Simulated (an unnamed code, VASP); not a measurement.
# One calculation of SnHSeS, two programs

Contents of INCAR:

```
SYSTEM = SnHSeS
  PREC = Accurate
  ENCUT = 400
  EDIFF = 1E-6
  ISMEAR = 0
  SIGMA = 0.05
  LREAL = .FALSE.
  LASPH = .TRUE.
  NELM = 200
  ALGO = Normal
  ISIF = 2
  LWAVE = .FALSE.
  LCHARG = .FALSE.
  ISPIN = 2
  MAGMOM = 0 0 0 1
  LORBIT = 11
  LDIPOL = .TRUE.
  IDIPOL = 3
  DIPOL = 0.5 0.5 0.330
  GGA = PE
  IVDW = 12
  NBANDS = 26
  GGA_COMPAT = .FALSE.
  NELMDL = -8
```

File KPOINTS:

```
Automatic mesh
0
G
  9 9 1
  0 0 0
```

POSCAR

```
SnHSeS
1.0
    3.6702597540      0.0000000000      0.0000000000
   -1.8351298770      3.1785381854      0.0000000000
    0.0000000000      0.0000000000     20.3330043968
Sn S Se H
1 1 1 1
Direct
    0.0000000000      0.0000000000      0.2826327887
    0.3333333333      0.6666666667      0.3606453947
    0.3333333333      0.6666666667      0.1967244939
    0.5555555556      0.4444444444      0.4791719023
```

Input for the unnamed code:

```yaml
crystal:
  lattice:
    - [3.670259754, 0.0, 0.0]
    - [-1.835129877, 3.1785381854, 0.0]
    - [0.0, 0.0, 20.3330043968]
  atoms:
    - { symbol: Sn, position: [0.0, 0.0, 0.2826327887] }
    - { symbol: S, position: [0.3333333333, 0.6666666667, 0.3606453947] }
    - { symbol: Se, position: [0.3333333333, 0.6666666667, 0.1967244939] }
    - { symbol: H, position: [0.5555555556, 0.4444444444, 0.4791719023], spin: 1.0 }
basis:
  ecutwfc: 420
kpoints:
  mp_grid: { grid: [9, 9, 1] }
hamiltonian:
  xc: pbe
  dispersion: d3bj
scf:
  occupations: { method: gaussian, width: 0.05 }
output:
  forces: true
  eigenvalues: true
  populations: true
magnetization:
  spin_polarized: true
efield:
  axis: 3
  dipole_correction: true
  ramp_width: 0.04
```

Alike in both runs: task single point; functional PBE; dispersion D3(BJ); k mesh 9 × 9 × 1; occupations gaussian, width 0.05 eV; collinear spin.

|  | VASP | unnamed code |
| --- | --- | --- |
| version | VASP 6.6.1 | unnamed code |
| potentials or method | VASP PAW PBE potentials, release 64 (Sn_d, S, Se, H) | scalar-relativistic, plane waves, PAW |
| plane-wave cutoff (eV) | 400 | 420 |
| valence electrons in the cell | 27 | 37 |

```csv
,VASP,unnamed code,unnamed code less VASP
gap on the k mesh at the Fermi level (eV),0.18,0.18,+0.004
least direct gap on the mesh (eV),0.47,0.47,0.000
rms of the force components (eV/Å),0.039,0.041,+0.0019
net moment per atom (μB),0.25,0.25,0.000
size of the moment on the site where the two differ most (μB),0.37,0.81,+0.439
```

Site moments also hang on the region over which each program counts them. Atom by atom the forces differ by 0.005 eV/Å (rms over components). VASP's potentials hold 27 valence electrons a cell and the unnamed code's 37, so a difference there can come from the potentials and not from the codes. The unnamed code's warnings: stability check not made.

How long it took:

|  | unnamed code | VASP |
| --- | --- | --- |
| wall time | 42 s | not given |
| run on | 1 thread | 1 core |
| processor | Arm Neoverse V2 | virtual AMD Turin |
| launch command | `dft run input.yaml --threads 1 --pin off --max-ram 3072MiB --backend cpu --events-out ev --progress --plain --runs-dir out` | `mpirun -np 1 vasp_std > vasp.out` |

Each run was timed once on a host shared with other jobs, which can slow it. A time includes anything else that the run computed. The unnamed code was a development build.
